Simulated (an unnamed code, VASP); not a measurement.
# MgO: VASP beside the unnamed code

File INCAR:

```
SYSTEM = MgO
PREC = Accurate
ENCUT = 520
EDIFF = 1E-6
ISMEAR = 0
SIGMA = 0.02
LREAL = .FALSE.
LASPH = .TRUE.
NELM = 120
ALGO = Normal
ISIF = 2
LWAVE = .FALSE.
LCHARG = .TRUE.
LDIPOL = .TRUE.
IDIPOL = 3
DIPOL = 0.5 0.5 0.500
LELF = .TRUE.
LVHAR = .TRUE.
LVACPOTAV = .TRUE.
NBANDS = 11
GGA_COMPAT = .FALSE.
NELMDL = -8
```

Contents of KPOINTS:

```
Automatic mesh
0
G
  9 9 1
  0 0 0
```

POSCAR

```
MgO
1.0
    3.2910000000      0.0000000000      0.0000000000
   -1.6455000000      2.8500896038      0.0000000000
    0.0000000000      0.0000000000     28.0000000000
Mg O
1 1
Direct
    0.3333333333      0.6666666667      0.5127500000
    0.6666666667      0.3333333333      0.4872500000
```

Input for the unnamed code:

```yaml
crystal:
  lattice:
    - [3.291, 0.0, 0.0]
    - [-1.6455, 2.8500896038, 0.0]
    - [0.0, 0.0, 28.0]
  atoms:
    - { symbol: Mg, position: [0.3333333333, 0.6666666667, 0.51275] }
    - { symbol: O, position: [0.6666666667, 0.3333333333, 0.48725] }
  periodic: [true, true, false]
basis:
  ecutwfc: 420
kpoints:
  mp_grid: { grid: [9, 9, 1] }
hamiltonian:
  xc: lda
scf:
  occupations: { method: gaussian, width: 0.02 }
output:
  forces: true
  stress: true
  eigenvalues: true
```

Alike in both runs: task single point; functional LDA; k mesh 9 × 9 × 1; occupations gaussian, width 0.02 eV; no spin polarisation.

```csv
,VASP,unnamed code
version,VASP 6.6.1,unnamed code
potentials or method,"VASP PAW LDA potentials, release 64 (Mg, O), cutoff 520 eV","scalar-relativistic, plane waves, PAW"
valence electrons in the cell,8,16
```

|  | VASP | unnamed code | unnamed code less VASP |
| --- | --- | --- | --- |
| gap on the k mesh at the Fermi level (eV) | 1.11 | 1.14 | +0.021 |
| least direct gap on the mesh (eV) | 1.11 | 1.14 | +0.021 |
| rms of the force components (eV/Å) | 2.147 | 2.124 | -0.0223 |

LDA's correlation is that of Perdew and Zunger in VASP and of Perdew and Wang (1992) in the unnamed code. Atom by atom the forces differ by 0.022 eV/Å (rms over components). VASP's potentials hold 8 valence electrons a cell and the unnamed code's 16, so a difference there can come from the potentials and not from the codes.

Cost of the runs:

- unnamed code: 0.74 s of wall time on 4 threads of an Intel Xeon 6975P-C (Granite Rapids), started by `dft run input.yaml --threads 4 --pin off --max-ram 12288MiB --backend cpu --events-out ev --progress --plain --runs-dir out`.

Each time is that of a single run on a host shared with other jobs, which can slow it. A time includes anything else that the run computed. The unnamed code was a development build.
